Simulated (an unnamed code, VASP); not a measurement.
# LiH3SO5 in VASP and in the unnamed code

The input INCAR:

```
SYSTEM = LiH3SO5
PREC     = Accurate       ! precision mode
ENCUT    = 520            ! plane-wave cutoff, eV
EDIFF    = 1E-8           ! SCF threshold, eV
ISMEAR   = -1             ! smearing method
SIGMA    = 0.02           ! smearing width, eV
LREAL    = Auto         
LASPH    = .True.         ! aspherical terms in the spheres
NELM     = 100            ! most SCF steps
ALGO     = Normal         ! electronic algorithm
ISIF     = 2              ! what is computed and relaxed
LWAVE    = .False.        ! write WAVECAR
LCHARG   = .False.        ! write CHGCAR
GGA      = PE             ! functional
LEFG     = .True.       
NBANDS   = 110            ! bands
LUSENCCL = .False.
```

File KPOINTS:

```
regular mesh
0
Gamma
  3 3 5
  0 0 0
```

File POSCAR:

```
LiH3SO5
1.0
    8.7785000000      0.0000000000      0.0000000000
    0.0000000000      9.1297000000      0.0000000000
    0.0000000000      0.0000000000      5.2799000000
Li H S O
4 12 4 20
Direct
    0.8216000000      0.9135000000      0.2950000000
    0.1784000000      0.0865000000      0.7950000000
    0.6784000000      0.4135000000      0.7950000000
    0.3216000000      0.5865000000      0.2950000000
    0.0800000000      0.6680000000      0.8170000000
    0.9200000000      0.3320000000      0.3170000000
    0.4200000000      0.1680000000      0.3170000000
    0.5800000000      0.8320000000      0.8170000000
    0.0040000000      0.8040000000      0.7550000000
    0.9960000000      0.1960000000      0.2550000000
    0.4960000000      0.3040000000      0.2550000000
    0.5040000000      0.6960000000      0.7550000000
    0.9270000000      0.6620000000      0.7420000000
    0.0730000000      0.3380000000      0.2420000000
    0.5730000000      0.1620000000      0.2420000000
    0.4270000000      0.8380000000      0.7420000000
    0.7970000000      0.0835300000      0.7901000000
    0.2030000000      0.9164700000      0.2901000000
    0.7030000000      0.5835300000      0.2901000000
    0.2970000000      0.4164700000      0.7901000000
    0.7289000000      0.2185000000      0.6965000000
    0.2711000000      0.7815000000      0.1965000000
    0.7711000000      0.7185000000      0.1965000000
    0.2289000000      0.2815000000      0.6965000000
    0.7500000000      0.9623000000      0.6246000000
    0.2500000000      0.0377000000      0.1246000000
    0.7500000000      0.4623000000      0.1246000000
    0.2500000000      0.5377000000      0.6246000000
    0.7437000000      0.0546000000      0.0498000000
    0.2563000000      0.9454000000      0.5498000000
    0.7563000000      0.5546000000      0.5498000000
    0.2437000000      0.4454000000      0.0498000000
    0.9616000000      0.0973000000      0.7857000000
    0.0384000000      0.9027000000      0.2857000000
    0.5384000000      0.5973000000      0.2857000000
    0.4616000000      0.4027000000      0.7857000000
    0.9993000000      0.7154000000      0.7885000000
    0.0007000000      0.2846000000      0.2885000000
    0.5007000000      0.2154000000      0.2885000000
    0.4993000000      0.7846000000      0.7885000000
```

Input for the unnamed code:

```yaml
crystal:
  lattice:
    - [8.7785, 0.0, 0.0]
    - [0.0, 9.1297, 0.0]
    - [0.0, 0.0, 5.2799]
  atoms:
    - { symbol: Li, position: [0.8216, 0.9135, 0.295] }
    - { symbol: Li, position: [0.1784, 0.0865, 0.795] }
    - { symbol: Li, position: [0.6784, 0.4135, 0.795] }
    - { symbol: Li, position: [0.3216, 0.5865, 0.295] }
    - { symbol: H, position: [0.08, 0.668, 0.817] }
    - { symbol: H, position: [0.92, 0.332, 0.317] }
    - { symbol: H, position: [0.42, 0.168, 0.317] }
    - { symbol: H, position: [0.58, 0.832, 0.817] }
    - { symbol: H, position: [0.004, 0.804, 0.755] }
    - { symbol: H, position: [0.996, 0.196, 0.255] }
    - { symbol: H, position: [0.496, 0.304, 0.255] }
    - { symbol: H, position: [0.504, 0.696, 0.755] }
    - { symbol: H, position: [0.927, 0.662, 0.742] }
    - { symbol: H, position: [0.073, 0.338, 0.242] }
    - { symbol: H, position: [0.573, 0.162, 0.242] }
    - { symbol: H, position: [0.427, 0.838, 0.742] }
    - { symbol: S, position: [0.797, 0.08353, 0.7901] }
    - { symbol: S, position: [0.203, 0.91647, 0.2901] }
    - { symbol: S, position: [0.703, 0.58353, 0.2901] }
    - { symbol: S, position: [0.297, 0.41647, 0.7901] }
    - { symbol: O, position: [0.7289, 0.2185, 0.6965] }
    - { symbol: O, position: [0.2711, 0.7815, 0.1965] }
    - { symbol: O, position: [0.7711, 0.7185, 0.1965] }
    - { symbol: O, position: [0.2289, 0.2815, 0.6965] }
    - { symbol: O, position: [0.75, 0.9623, 0.6246] }
    - { symbol: O, position: [0.25, 0.0377, 0.1246] }
    - { symbol: O, position: [0.75, 0.4623, 0.1246] }
    - { symbol: O, position: [0.25, 0.5377, 0.6246] }
    - { symbol: O, position: [0.7437, 0.0546, 0.0498] }
    - { symbol: O, position: [0.2563, 0.9454, 0.5498] }
    - { symbol: O, position: [0.7563, 0.5546, 0.5498] }
    - { symbol: O, position: [0.2437, 0.4454, 0.0498] }
    - { symbol: O, position: [0.9616, 0.0973, 0.7857] }
    - { symbol: O, position: [0.0384, 0.9027, 0.2857] }
    - { symbol: O, position: [0.5384, 0.5973, 0.2857] }
    - { symbol: O, position: [0.4616, 0.4027, 0.7857] }
    - { symbol: O, position: [0.9993, 0.7154, 0.7885] }
    - { symbol: O, position: [0.0007, 0.2846, 0.2885] }
    - { symbol: O, position: [0.5007, 0.2154, 0.2885] }
    - { symbol: O, position: [0.4993, 0.7846, 0.7885] }
kpoints:
  mp_grid: { grid: [3, 3, 5] }
scf:
  occupations: { method: fermi_dirac, width: 0.02 }
hamiltonian:
  xc: pbe
  pseudopotentials: { kind: paw }
output:
  forces: true
  stress: true
  populations: true
  efg:
    quadrupole_moments_barn: { Li: -0.0401, H: 0.00285783, S: -0.0694, O: -0.02558 }
    contact_densities: true
```

Alike in both runs: task electric field gradients; functional PBE; k mesh 3 × 3 × 5; occupations fermi-dirac, width 0.02 eV; no spin polarisation.

```csv
,VASP,unnamed code
version,VASP 6.6.1,unnamed code
potentials or method,"VASP PAW PBE potentials, release 64 (Li_sv, H, S, O)","plane-wave PAW, scalar-relativistic"
plane-wave cutoff (eV),520,420
valence electrons in the cell,168,168
```

VASP gave:

| Property | Result |
| --- | --- |
| gap on the k mesh at the Fermi level (eV) | 4.64 |
| rms of the force components (eV/Å) | 3.959 |
| size of Vzz on the site where it differs most (V/Å²) | 182.7 |

Question: Estimate the unnamed code's values.

Answer: gap on the k mesh at the Fermi level (eV): 4.63; rms of the force components (eV/Å): 3.707; size of Vzz on the site where it differs most (V/Å²): 190.0.

Atom by atom the forces differ by 0.300 eV/Å (rms over components).

Noted on VASP's run: the cutoff is under 1.25 times that of the potentials, so the pressure is a little rough.

How long it took:

- unnamed code: 99 s of wall time on 1 thread of an Arm Neoverse V2, started by `dft run input.yaml --threads 1 --pin off --max-ram 3072MiB --backend cpu --events-out ev --progress --plain --runs-dir out`.

Each run was timed once on a shared host, so it is rough. A time includes anything else that the run computed. The unnamed code was a development build. These times show the scale of the cost.
